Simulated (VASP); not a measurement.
# InP (F-43m) in VASP: single point with PBE

Aim: the single point of InP with PBE.

All numbers are computed with VASP 6.6.1; they aren't measurements. Logs are shortened: lines on timing, memory, paths and dates and some standing lists are left out, and cuts for length are marked.

## Step 1: The cell of the first run

It takes space group F-43m (No. 216, cubic). Conventional cell: a = 5.960 Å, b = 5.960 Å, c = 5.960 Å, α = 90.00°, β = 90.00°, γ = 90.00°. Within 3.4 Å of In (site symmetry -43m) lie 4 P at 2.58 Å. P (site symmetry -43m) has 4 In at 2.58 Å within 3.4 Å.

## Step 2: Single point, PBE

The input, INCAR:

```
SYSTEM = InP
ALGO = Normal ; EDIFF = 1E-6
ENCUT = 500 ; GGA = PE
GGA_COMPAT = .False. ; ISIF = 2
ISMEAR = 0 ; LASPH = .True.
LCHARG = .False. ; LREAL = .False.
LWAVE = .False. ; NBANDS = 16
NELM = 120 ; PREC = Accurate
SIGMA = 0.02
```

The input, KPOINTS:

```
k-points
0
Gamma
  8 8 8
  0 0 0
```

The input, POSCAR:

```
InP
1.0
    0.0000000000      2.9799785081      2.9799785081
    2.9799785081      0.0000000000      2.9799785081
    2.9799785081      2.9799785081      0.0000000000
In P
1 1
Direct
    0.0000000000      0.0000000000      0.0000000000
    0.2500000000      0.2500000000      0.2500000000
```

Potentials or basis: VASP PAW PBE potentials, release 64 (In_d, P).

Run with:

```bash
$ cat potpaw_PBE.64/In_d/POTCAR potpaw_PBE.64/P/POTCAR > POTCAR
$ mpirun -np 1 vasp_std > vasp.out
```

OUTCAR:

```text
SYSTEM = InP
   EDIFF = 1E-6
   ENCUT = 500
   GGA = PE
   ISIF = 2
   ISMEAR = 0
   LASPH = .True.
   LREAL = .False.
   NELM = 120
   PREC = Accurate

 ion  position               nearest neighbor table
   1  0.000  0.000  0.000-   2 2.58   2 2.58   2 2.58   2 2.58
   2  0.250  0.250  0.250-   1 2.58   1 2.58   1 2.58   1 2.58

  LATTYP: Found a face centered cubic cell.
 ALAT       =     5.9599570162

  Lattice vectors:

 A1 = (   0.0000000000,   2.9799785081,   2.9799785081)
 A2 = (   2.9799785081,   0.0000000000,   2.9799785081)
 A3 = (   2.9799785081,   2.9799785081,   0.0000000000)

Analysis of symmetry for initial positions (statically):
=====================================================================
 Subroutine PRICEL returns:
 Original cell was already a primitive cell.

 Routine SETGRP: Setting up the symmetry group for a
 face centered cubic supercell.

 Subroutine GETGRP returns: Found 24 space group operations
 (whereof 24 operations were pure point group operations)
 out of a pool of 48 trial point group operations.

The static configuration has the point symmetry T_d .

Analysis of symmetry for dynamics (positions and initial velocities):
=====================================================================
 Subroutine PRICEL returns:
 Original cell was already a primitive cell.

 Routine SETGRP: Setting up the symmetry group for a
 face centered cubic supercell.

 Subroutine GETGRP returns: Found 24 space group operations
 (whereof 24 operations were pure point group operations)
 out of a pool of 48 trial point group operations.

The dynamic configuration has the point symmetry T_d .

 Subroutine INISYM returns: Found 24 space group operations
 (whereof 24 operations are pure point group operations),
 and found     1 'primitive' translations

----------------------------------------------------------------------------------------

                                     Primitive cell

  volume of cell :      52.9260

  direct lattice vectors                    reciprocal lattice vectors
     0.000000000  2.979978508  2.979978508    -0.167786445  0.167786445  0.167786445
     2.979978508  0.000000000  2.979978508     0.167786445 -0.167786445  0.167786445
     2.979978508  2.979978508  0.000000000     0.167786445  0.167786445 -0.167786445

  length of vectors
     4.214326022  4.214326022  4.214326022     0.290614648  0.290614648  0.290614648

  position of ions in fractional coordinates (direct lattice)
     0.000000000  0.000000000  0.000000000
     0.250000000  0.250000000  0.250000000

  ion indices of the primitive-cell ions
   primitive index   ion index
                 1           1
                 2           2

----------------------------------------------------------------------------------------

 KPOINTS: k-points

Automatic generation of k-mesh.
 Grid dimensions read from file:
 generate k-points for:    8    8    8

 Generating k-lattice:

  Cartesian coordinates                     Fractional coordinates (reciprocal lattice)
    -0.020973306  0.020973306  0.020973306     0.125000000  0.000000000  0.000000000
     0.020973306 -0.020973306  0.020973306     0.000000000  0.125000000  0.000000000
     0.020973306  0.020973306 -0.020973306     0.000000000  0.000000000  0.125000000

  Length of vectors
     0.036326831  0.036326831  0.036326831

  Shift w.r.t. Gamma in fractional coordinates (k-lattice)
     0.000000000  0.000000000  0.000000000

 Subroutine IBZKPT returns following result:
 ===========================================

 Found     29 irreducible k-points:

 Following reciprocal coordinates:
            Coordinates               Weight
  0.000000  0.000000  0.000000      1.000000
  0.125000  0.000000  0.000000      8.000000
  0.250000  0.000000  0.000000      8.000000
  0.375000  0.000000  0.000000      8.000000
  0.500000  0.000000  0.000000      4.000000
  0.125000  0.125000  0.000000      6.000000
[... 16 lines left out ...]
  0.500000  0.250000  0.125000     48.000000
 -0.375000  0.250000  0.125000     24.000000
 [... further k-points ...]
   k-points           NKPTS =     29   k-points in BZ     NKDIM =     29   number of bands    NBANDS=     16
   number of dos      NEDOS =    301   number of ions     NIONS =      2
   total plane-waves  NPLWV =  32768
   dimension x,y,z NGX =    32 NGY =   32 NGZ =   32
   dimension x,y,z NGXF=    64 NGYF=   64 NGZF=   64
   ions per type =               1   1
   NGX,Y,Z   is equivalent  to a cutoff of  12.62, 12.62, 12.62 a.u.
   NGXF,Y,Z  is equivalent  to a cutoff of  25.25, 25.25, 25.25 a.u.
 SYSTEM =  InP
   PREC   = accura    normal or accurate (medium, high low for compatibility)
   ISTART =      0    job   : 0-new  1-cont  2-samecut
   ICHARG =      2    charge: 1-file 2-atom 10-const
   ISPIN  =      1    spin polarized calculation?
   LNONCOLLINEAR =      F non collinear calculations
   LSORBIT =      F    spin-orbit coupling
   LASPH  =      T    aspherical Exc in radial PAW
   ENCUT  =  500.0 eV  36.75 Ry    6.06 a.u.   7.68  7.68  7.68*2*pi/ulx,y,z
   NELM   =    120;   NELMIN=  2; NELMDL= -5     # of ELM steps
   EDIFF  = 0.1E-05   stopping-criterion for ELM
   LREAL  =      F    real-space projection
   EDIFFG = 0.1E-04   stopping-criterion for IOM
   NSW    =      0    number of steps for IOM
   IBRION =     -1    ionic relax: 0-MD 1-quasi-New 2-CG
   NFREE  =      0    steps in history (QN), initial steepest desc. (CG)
   ISIF   =      2    stress and relaxation
   ISYM   =      2    0-nonsym 1-usesym 2-fastsym
   POTIM  = 0.5000    time-step for ionic-motion
   TEBEG  =    0.0;   TEEND  =   0.0 temperature during run
   PSTRESS=    0.0 pullay stress
   NELECT =      18.0000    total number of electrons
   NUPDOWN=      -1.0000    fix difference up-down
   EMIN   =  10.00;   EMAX   =-10.00  energy-range for DOS
   EFERMI =   0.00;   METHOD = LEGACY
   ISMEAR =     0;   SIGMA  =   0.02  broadening in eV -4-tet -1-fermi 0-gaus
   EFERMI_NEDOS =   21; number of points for ismear=-14 and -15
   IALGO  =     38    algorithm
   IMIX   =      4    mixing-type and parameters
     AMIX     =   0.40;   BMIX     =  1.00
     AMIX_MAG =   1.60;   BMIX_MAG =  1.00
  volume/ion in A,a.u.               =      26.46       178.58
  Fermi-wavevector in a.u.,A,eV,Ry     =   1.142727  2.159441 17.766832  1.305825
  Thomas-Fermi vector in A             =   2.279424
   LORBIT       =      0    0 simple, 1 ext, 2 COOP (PROOUT), +10 PAW based schemes
   GGA     = PE    functional components
   LHFCALC =     F    Hartree Fock is set to
   AEXX    =    0.0000 exact exchange contribution
   IVDW    =     0    specifies the selected vdW correction
   LEPSILON=     F    determine dielectric tensor
   LRPA    =     F    only Hartree local field effects (RPA)
 non-spin polarized calculation
 Gauss-broadening in eV      SIGMA  =   0.02
  energy-cutoff  :      500.00
  volume of cell :       52.93
 maximum number of plane-waves:      1363
   NGX = 15   NGY = 15   NGZ = 15

 number of electron      18.0000005 magnetization

 Free energy of the ion-electron system (eV)
  ---------------------------------------------------
  ext. energy  EPLUGINS =         0.00000000
  ---------------------------------------------------
  free energy    TOTEN  =        -8.40624876 eV

  energy without entropy =       -8.40624876  energy(sigma->0) =       -8.40624876

 E-fermi :   4.7563     XC(G=0):  -9.0621

 val. band max:        4.6548725386   @ k =   0.0000   0.0000   0.0000
 cond. band min:       5.0923987278   @ k =   0.0000   0.0000   0.0000
 fundamental gap:      0.4375261891
 Fermi energy:         4.7562701427

 k-point     1 :       0.0000    0.0000    0.0000
  band No.  band energies     occupation
      1      -9.4409      2.00000
      2      -9.4409      2.00000
      3      -9.4409      2.00000
      4      -9.3125      2.00000
      5      -9.3125      2.00000
      6      -6.5304      2.00000
[... 8 lines left out ...]
     15      14.0230      0.00000
     16      14.0230      0.00000

 k-point     2 :       0.1250    0.0000    0.0000
  band No.  band energies     occupation
      1      -9.4560      2.00000
      2      -9.4346      2.00000
      3      -9.4346      2.00000
      4      -9.3124      2.00000
      5      -9.3124      2.00000
      6      -6.3660      2.00000
[... 8 lines left out ...]
     15      13.4156      0.00000
     16      13.7765      0.00000

 k-point     3 :       0.2500    0.0000    0.0000
  band No.  band energies     occupation
      1      -9.4910      2.00000
      2      -9.4213      2.00000
      3      -9.4213      2.00000
      4      -9.3102      2.00000
      5      -9.3102      2.00000
      6      -5.9079      2.00000
[... 8 lines left out ...]
     15      13.1962      0.00000
     16      13.6878      0.00000

 k-point     4 :       0.3750    0.0000    0.0000
  band No.  band energies     occupation
      1      -9.5244      2.00000
      2      -9.4112      2.00000
      3      -9.4112      2.00000
      4      -9.3046      2.00000
      5      -9.3045      2.00000
      6      -5.3029      2.00000
[... 8 lines left out ...]
     15      14.0780      0.00000
     16      14.0780      0.00000
[... 324 lines left out ...]
 k-point    22 :       0.3750    0.2500    0.1250
  band No.  band energies     occupation
      1      -9.5234      2.00000
      2      -9.4050      2.00000
      3      -9.3997      2.00000
      4      -9.3247      2.00000
      5      -9.2997      2.00000
      6      -5.5272      2.00000
[... 8 lines left out ...]
     15      14.7073      0.00000
     16      16.0411      0.00000

 k-point    23 :       0.5000    0.2500    0.1250
  band No.  band energies     occupation
      1      -9.5433      2.00000
      2      -9.4005      2.00000
      3      -9.3875      2.00000
      4      -9.3214      2.00000
      5      -9.2994      2.00000
      6      -4.9760      2.00000
[... 8 lines left out ...]
     15      15.2759      0.00000
     16      15.9171      0.00000

 k-point    24 :      -0.3750    0.2500    0.1250
  band No.  band energies     occupation
      1      -9.5505      2.00000
      2      -9.4000      2.00000
      3      -9.3832      2.00000
      4      -9.3165      2.00000
      5      -9.3014      2.00000
      6      -4.6768      2.00000
[... 8 lines left out ...]
     15      15.2229      0.00000
     16      15.7942      0.00000

 [... further k-points ...]

------------------------ aborting loop because EDIFF is reached ----------------------------------------

  FORCE on cell =-STRESS in cart. coord.  units (eV):
  Direction    XX          YY          ZZ          XY          YZ          ZX
  --------------------------------------------------------------------------------------
  -------------------------------------------------------------------------------------
  Total       -0.0235259     -0.0235259     -0.0235259      0.0000000      0.0000000     -0.0000000
  in kB       -0.7121758     -0.7121758     -0.7121758      0.0000000      0.0000000     -0.0000000
  external PRESSURE =      -0.7121758 kB  Pullay stress =       0.0000000 kB

 VOLUME and BASIS-vectors are now :
 -----------------------------------------------------------------------------
  energy-cutoff  :      500.00
  volume of cell :       52.93
      direct lattice vectors                 reciprocal lattice vectors
     0.000000000  2.979978508  2.979978508    -0.167786445  0.167786445  0.167786445
     2.979978508  0.000000000  2.979978508     0.167786445 -0.167786445  0.167786445
     2.979978508  2.979978508  0.000000000     0.167786445  0.167786445 -0.167786445

 POSITION                                       TOTAL-FORCE (eV/Angst)
 -----------------------------------------------------------------------------------
      0.00000      0.00000      0.00000         0.000000      0.000000      0.000000
      1.48999      1.48999      1.48999        -0.000000     -0.000000     -0.000000
 -----------------------------------------------------------------------------------
    total drift:                               -0.000000     -0.000000     -0.000000

  FREE ENERGIE OF THE ION-ELECTRON SYSTEM (eV)
  ---------------------------------------------------
  free  energy   TOTEN  =        -8.4062487587 eV

  energy  without entropy=       -8.4062487587  energy(sigma->0) =       -8.40624876
```

Run time: 16 s. Hardware: 1 thread of Intel Xeon (Emerald Rapids), shared host; peak memory 0.18 GiB.

Results:

- Free energy: -8.4062 eV
- Pressure: -0.1 GPa
- Band gap on the k mesh: 0.44 eV

Caveat: semilocal functionals underestimate gaps, and a narrow one can read as zero; spin-orbit coupling is left out, which moves the levels of the heavy elements.
